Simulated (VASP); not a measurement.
Runs of VASP 6.6.1 on Bi. The structure is that of space group Im-3m (No. 229), or close to it. The cells are those of the table. This isn't the form of Bi at room conditions, which is rhombohedral.

| cell | gap on the mesh (eV) | pressure (GPa) |
| --- | --- | --- |
| a = 3.490 Å, angles 109.5°, 1 atom | none | (a) |
| a = 3.286 Å, angles 109.5°, 1 atom | none | 7.0 |
| a = 3.322 Å, angles 109.5°, 1 atom | none | 4.2 |
| a = 3.391 Å, angles 109.5°, 1 atom | none | -0.1 |

Alike in all rows: task single point; level PBEsol; potentials or basis VASP PAW PBE potentials, release 64 (Bi_d); no spin polarisation; k mesh 16 × 16 × 16; cutoff (eV) 500; smearing gaussian 0.3 eV.

Problem. Estimate the missing entries.

Solution. (a) -4.2.

Caveats: so wide a smearing shifts energies and pressures; the PAW data sets were made with another functional, which shifts forces and pressure a little; spin-orbit coupling is left out, which moves the levels of the heavy elements; the cell stands under pressure (at least some runs); the cell stands under tension (at least some runs).

A k mesh can miss the band edges, and the runs leave out spin-orbit coupling on Bi.

A gap of «none» marks levels without a gap at the run's occupations.

Timing: 4 timed runs behind this (PBEsol single point) took 23 to 87 s of wall time each, on one MPI rank of Intel Xeon 8481C. Launch command: `mpirun -np 1 vasp_std > vasp.out`. The hosts were shared, so the times are rough.
